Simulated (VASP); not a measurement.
# Ru (P6_3/mmc) in VASP: relaxation of cell and atoms with PBEsol

Aim: the relaxation of cell and atoms of Ru with PBEsol.

Everything below comes from runs of VASP 6.6.1. Logs are shortened: lines on timing, memory, paths and dates and some standing lists are left out, and cuts for length are marked.

## (1) The cell of the first run

Symmetry: P6_3/mmc, No. 194, hexagonal system. The conventional cell has a = 4.110 Å, b = 4.110 Å, c = 4.672 Å, α = 90.00°, β = 90.00°, γ = 120.00°. Ru (site symmetry -6m2) has 5 Ru at 2.34 to 2.37 Å within 3.1 Å. Ru (site symmetry -6m2) has 3 Ru at 2.37 Å within 3.1 Å.

## (2) Relaxation of cell and atoms, PBEsol

INCAR

```
SYSTEM = Ru
PREC = Accurate
ENCUT = 600
EDIFF = 1E-7
ISMEAR = 0
SIGMA = 0.1
LREAL = .FALSE.
LASPH = .TRUE.
NELM = 100
ALGO = Fast
ISIF = 3
LWAVE = .FALSE.
LCHARG = .FALSE.
GGA = PS
IBRION = 2
NSW = 100
EDIFFG = -0.01
```

KPOINTS

```
Automatic mesh
0
G
  15 15 10
  0 0 0
```

POSCAR

```
Ru
1.0
    4.1097924958      0.0000000000      0.0000000000
   -2.0548962479      3.5591847056      0.0000000000
    0.0000000000      0.0000000000      4.6715187321
Ru
4
Direct
    0.0000000000      0.0000000000      0.2500000000
    0.0000000000      0.0000000000      0.7500000000
    0.3333333333      0.6666666667      0.7500000000
    0.6666666667      0.3333333333      0.2500000000
```

Potentials or basis: VASP PAW PBE potentials, release 64 (Ru_pv).

Launch:

```bash
> cat potpaw_PBE.64/Ru_pv/POTCAR > POTCAR
> mpirun -np 1 vasp_std > vasp.out
```

OUTCAR:

```text
SYSTEM = Ru
   PREC = Accurate
   ENCUT = 600
   EDIFF = 1E-7
   ISMEAR = 0
   LREAL = .FALSE.
   LASPH = .TRUE.
   NELM = 100
   ISIF = 3
   GGA = PS
   IBRION = 2
   NSW = 100
   EDIFFG = -0.01

 ion  position               nearest neighbor table
   1  0.000  0.000  0.250-   2 2.34   2 2.34   4 2.37   4 2.37   4 2.37   3 3.33   3 3.33   3 3.33
                             3 3.33   3 3.33   3 3.33
   2  0.000  0.000  0.750-   1 2.34   1 2.34   3 2.37   3 2.37   3 2.37   4 3.33   4 3.33   4 3.33
                             4 3.33   4 3.33   4 3.33
   3  0.333  0.667  0.750-   2 2.37   2 2.37   2 2.37   4 3.33   4 3.33   4 3.33   4 3.33   1 3.33
                             1 3.33   1 3.33   1 3.33   1 3.33   1 3.33   4 3.33   4 3.33
   4  0.667  0.333  0.250-   1 2.37   1 2.37   1 2.37   3 3.33   3 3.33   3 3.33   3 3.33   2 3.33
                             2 3.33   2 3.33   2 3.33   2 3.33   2 3.33   3 3.33   3 3.33

  LATTYP: Found a hexagonal cell.
 ALAT       =     4.1097924958
 C/A-ratio  =     1.1366799508

  Lattice vectors:

 A1 = (   4.1097924958,   0.0000000000,   0.0000000000)
 A2 = (  -2.0548962479,   3.5591847056,   0.0000000000)
 A3 = (   0.0000000000,   0.0000000000,   4.6715187321)

Analysis of symmetry for initial positions (statically):
=====================================================================
 Subroutine PRICEL returns:
 Original cell was already a primitive cell.

 Routine SETGRP: Setting up the symmetry group for a
 hexagonal supercell.

 Subroutine GETGRP returns: Found 24 space group operations
 (whereof 12 operations were pure point group operations)
 out of a pool of 24 trial point group operations.

The static configuration has the point symmetry D_3d.
 The point group associated with its full space group is D_6h.

Analysis of symmetry for dynamics (positions and initial velocities):
=====================================================================
 Subroutine PRICEL returns:
 Original cell was already a primitive cell.

 Routine SETGRP: Setting up the symmetry group for a
 hexagonal supercell.

 Subroutine GETGRP returns: Found 24 space group operations
 (whereof 12 operations were pure point group operations)
 out of a pool of 24 trial point group operations.

The dynamic configuration has the point symmetry D_3d.
 The point group associated with its full space group is D_6h.

 Subroutine INISYM returns: Found 24 space group operations
 (whereof 12 operations are pure point group operations),
 and found     1 'primitive' translations

----------------------------------------------------------------------------------------

                                     Primitive cell

  volume of cell :      68.3327

  direct lattice vectors                    reciprocal lattice vectors
     4.109792496  0.000000000  0.000000000     0.243321287  0.140481611  0.000000000
    -2.054896248  3.559184706  0.000000000     0.000000000  0.280963221  0.000000000
     0.000000000  0.000000000  4.671518732     0.000000000  0.000000000  0.214063147

  length of vectors
     4.109792496  4.109792496  4.671518732     0.280963221  0.280963221  0.214063147

  position of ions in fractional coordinates (direct lattice)
     0.000000000  0.000000000  0.250000000
     0.000000000  0.000000000  0.750000000
     0.333333333  0.666666667  0.750000000
     0.666666667  0.333333333  0.250000000

  ion indices of the primitive-cell ions
   primitive index   ion index
                 1           1
                 2           2
                 3           3
                 4           4

----------------------------------------------------------------------------------------

 KPOINTS: Automatic mesh

Automatic generation of k-mesh.
 Grid dimensions read from file:
 generate k-points for:   15   15   10

 Generating k-lattice:

  Cartesian coordinates                     Fractional coordinates (reciprocal lattice)
     0.016221419  0.009365441  0.000000000     0.066666667  0.000000000  0.000000000
     0.000000000  0.018730881  0.000000000     0.000000000  0.066666667  0.000000000
     0.000000000  0.000000000  0.021406315     0.000000000  0.000000000  0.100000000

  Length of vectors
     0.018730881  0.018730881  0.021406315

  Shift w.r.t. Gamma in fractional coordinates (k-lattice)
     0.000000000  0.000000000  0.000000000

 Subroutine IBZKPT returns following result:
 ===========================================

 Found    162 irreducible k-points:

 Following reciprocal coordinates:
            Coordinates               Weight
  0.000000  0.000000  0.000000      1.000000
  0.066667 -0.000000  0.000000      6.000000
  0.133333  0.000000  0.000000      6.000000
  0.200000 -0.000000  0.000000      6.000000
  0.266667  0.000000  0.000000      6.000000
  0.333333 -0.000000  0.000000      6.000000
[... 16 lines left out ...]
  0.333333  0.200000  0.000000     12.000000
  0.400000  0.200000  0.000000      6.000000
 [... further k-points ...]
   k-points           NKPTS =    162   k-points in BZ     NKDIM =    162   number of bands    NBANDS=     33
   number of dos      NEDOS =    301   number of ions     NIONS =      4
   total plane-waves  NPLWV =  51840
   dimension x,y,z NGX =    36 NGY =   36 NGZ =   40
   dimension x,y,z NGXF=    72 NGYF=   72 NGZF=   80
   ions per type =               4
   NGX,Y,Z   is equivalent  to a cutoff of  14.56, 14.56, 14.23 a.u.
   NGXF,Y,Z  is equivalent  to a cutoff of  29.12, 29.12, 28.47 a.u.
 SYSTEM =  Ru
   PREC   = accura    normal or accurate (medium, high low for compatibility)
   ISTART =      0    job   : 0-new  1-cont  2-samecut
   ICHARG =      2    charge: 1-file 2-atom 10-const
   ISPIN  =      1    spin polarized calculation?
   LNONCOLLINEAR =      F non collinear calculations
   LSORBIT =      F    spin-orbit coupling
   LASPH  =      T    aspherical Exc in radial PAW
   ENCUT  =  600.0 eV  44.10 Ry    6.64 a.u.   8.21  8.21  9.33*2*pi/ulx,y,z
   NELM   =    100;   NELMIN=  2; NELMDL= -5     # of ELM steps
   EDIFF  = 0.1E-06   stopping-criterion for ELM
   LREAL  =      F    real-space projection
   EDIFFG = -.1E-01   stopping-criterion for IOM
   NSW    =    100    number of steps for IOM
   IBRION =      2    ionic relax: 0-MD 1-quasi-New 2-CG
   NFREE  =      1    steps in history (QN), initial steepest desc. (CG)
   ISIF   =      3    stress and relaxation
   ISYM   =      2    0-nonsym 1-usesym 2-fastsym
   POTIM  = 0.5000    time-step for ionic-motion
   TEBEG  =    0.0;   TEEND  =   0.0 temperature during run
   PSTRESS=    0.0 pullay stress
   NELECT =      56.0000    total number of electrons
   NUPDOWN=      -1.0000    fix difference up-down
   EMIN   =  10.00;   EMAX   =-10.00  energy-range for DOS
   EFERMI =   0.00;   METHOD = LEGACY
   ISMEAR =     0;   SIGMA  =   0.10  broadening in eV -4-tet -1-fermi 0-gaus
   EFERMI_NEDOS =   21; number of points for ismear=-14 and -15
   IALGO  =     68    algorithm
   IMIX   =      4    mixing-type and parameters
     AMIX     =   0.40;   BMIX     =  1.00
     AMIX_MAG =   1.60;   BMIX_MAG =  1.00
  volume/ion in A,a.u.               =      17.08       115.28
  Fermi-wavevector in a.u.,A,eV,Ry     =   1.532009  2.895077 31.933578  2.347052
  Thomas-Fermi vector in A             =   2.639275
   LORBIT       =      0    0 simple, 1 ext, 2 COOP (PROOUT), +10 PAW based schemes
   GGA     = PS    functional components
   LHFCALC =     F    Hartree Fock is set to
   AEXX    =    0.0000 exact exchange contribution
   IVDW    =     0    specifies the selected vdW correction
   LEPSILON=     F    determine dielectric tensor
   LRPA    =     F    only Hartree local field effects (RPA)
 conjugate gradient relaxation of ions
 non-spin polarized calculation
 RMM-DIIS sequential band-by-band and
 Gauss-broadening in eV      SIGMA  =   0.10
  energy-cutoff  :      600.00
  volume of cell :       68.33
 maximum number of plane-waves:      2305
 NGX is ok and might be reduce to    36

--------------------------------------- Ionic step        1  -------------------------------------------

 number of electron      56.0000006 magnetization

 Free energy of the ion-electron system (eV)
  ---------------------------------------------------
  ext. energy  EPLUGINS =         0.00000000
  ---------------------------------------------------
  free energy    TOTEN  =       -34.75193710 eV

  energy without entropy =      -34.72493581  energy(sigma->0) =      -34.73843646

------------------------ aborting loop because EDIFF is reached ----------------------------------------

  FORCE on cell =-STRESS in cart. coord.  units (eV):
  Direction    XX          YY          ZZ          XY          YZ          ZX
  --------------------------------------------------------------------------------------
  -------------------------------------------------------------------------------------
  Total       -0.0588299     -0.0588299      0.4020701      0.0000000      0.0000000      0.0000000
  in kB       -1.3793684     -1.3793684      9.4272234      0.0000000      0.0000000      0.0000000
  external PRESSURE =       2.2228289 kB  Pullay stress =       0.0000000 kB
[... 137 lines left out ...]
  energy  without entropy=      -34.7256086946  energy(sigma->0) =      -34.73909112

--------------------------------------- Ionic step        5  -------------------------------------------

 number of electron      56.0000004 magnetization

 Free energy of the ion-electron system (eV)
  ---------------------------------------------------
  ext. energy  EPLUGINS =         0.00000000
  ---------------------------------------------------
  free energy    TOTEN  =       -34.75274564 eV

  energy without entropy =      -34.72569914  energy(sigma->0) =      -34.73922239

 E-fermi :   9.4081     XC(G=0): -12.6342

 val. band max:        9.4065513261   @ k =   0.2667   0.0667   0.4000
 cond. band min:       9.4084570130   @ k =   0.3333   0.0667   0.3000
 fundamental gap:      0.0019056869
 Fermi energy:         9.4080904016

 k-point     1 :       0.0000    0.0000    0.0000
  band No.  band energies     occupation
      1     -35.0088      2.00000
      2     -34.3225      2.00000
      3     -34.3225      2.00000
      4     -34.1538      2.00000
      5     -34.1538      2.00000
      6     -33.2558      2.00000
[... 853 lines left out ...]
     32      10.6752      0.00000
     33      10.9770      0.00000

 [... further k-points ...]

------------------------ aborting loop because EDIFF is reached ----------------------------------------

  FORCE on cell =-STRESS in cart. coord.  units (eV):
  Direction    XX          YY          ZZ          XY          YZ          ZX
  --------------------------------------------------------------------------------------
  -------------------------------------------------------------------------------------
  Total       -0.0053090     -0.0053090     -0.0032438      0.0000000      0.0000000      0.0000000
  in kB       -0.1242773     -0.1242773     -0.0759326      0.0000000      0.0000000      0.0000000
  external PRESSURE =      -0.1081624 kB  Pullay stress =       0.0000000 kB
[... 19 lines left out ...]
  FREE ENERGIE OF THE ION-ELECTRON SYSTEM (eV)
  ---------------------------------------------------
  free  energy   TOTEN  =       -34.7527456384 eV

  energy  without entropy=      -34.7256991441  energy(sigma->0) =      -34.73922239

 reached required accuracy - stopping structural energy minimisation
```

Wall time 29 min (1 thread of Intel Xeon Platinum 8488C (Sapphire Rapids), shared host); peak memory 0.47 GiB.

What came out:

- Free energy: -34.7527 eV
- Relaxed volume: 17.11 Å³/atom
- Relaxed cell: a = 4.105 Å, b = 4.105 Å, c = 4.689 Å, α = 90.00°, β = 90.00°, γ = 120.00°
- Space group after relaxing (to 0.1 Å): P6_3/mmc (No. 194)
- Energy gained by relaxing: 0.2 meV/atom
- Ionic steps: 5
- Pressure after relaxing: 0.0 GPa

Step by step:
| step | energy change (eV) | largest force (eV/Å) | pressure (GPa) | volume (Å³) |
| --- | --- | --- | --- | --- |
| 1 | 0.0000 | 0.0000 | 0.22 | 68.33 |
| 2 | -0.0007 | 0.0000 | -0.36 | 68.57 |
| 3 | -0.0008 | 0.0000 | -0.20 | 68.51 |
| 4 | -0.0006 | 0.0000 | 0.42 | 68.34 |
| 5 | -0.0008 | 0.0000 | -0.01 | 68.44 |

Final structure:
```yaml
crystal:
  lattice:
    - [4.10544, 0.00000, 0.00000]
    - [-2.05272, 3.55542, 0.00000]
    - [0.00000, 0.00000, 4.68902]
  atoms:
    - { symbol: Ru, position: [0.00000, 0.00000, 0.25000] }
    - { symbol: Ru, position: [0.00000, 0.00000, 0.75000] }
    - { symbol: Ru, position: [0.33333, 0.66667, 0.75000] }
    - { symbol: Ru, position: [0.66667, 0.33333, 0.25000] }
```

Levels at points of the mesh, in eV from the Fermi level:
```tsv
k point	band 24	band 25	band 26	band 27	band 28	band 29	band 30	band 31	band 32	band 33
(0.00, 0.00, 0.00)	-1.94	-1.94	-1.71	-1.71	-0.90	0.33	0.33	0.60	0.79	0.79
(0.00, 0.00, 0.50)	-2.62	-1.55	-1.55	-1.55	-1.55	-0.35	-0.35	-0.14	-0.14	-0.14
```

Caveat: the highest band is partly filled, so the run has too few bands; the PAW data sets were made with another functional, which shifts forces and pressure a little.
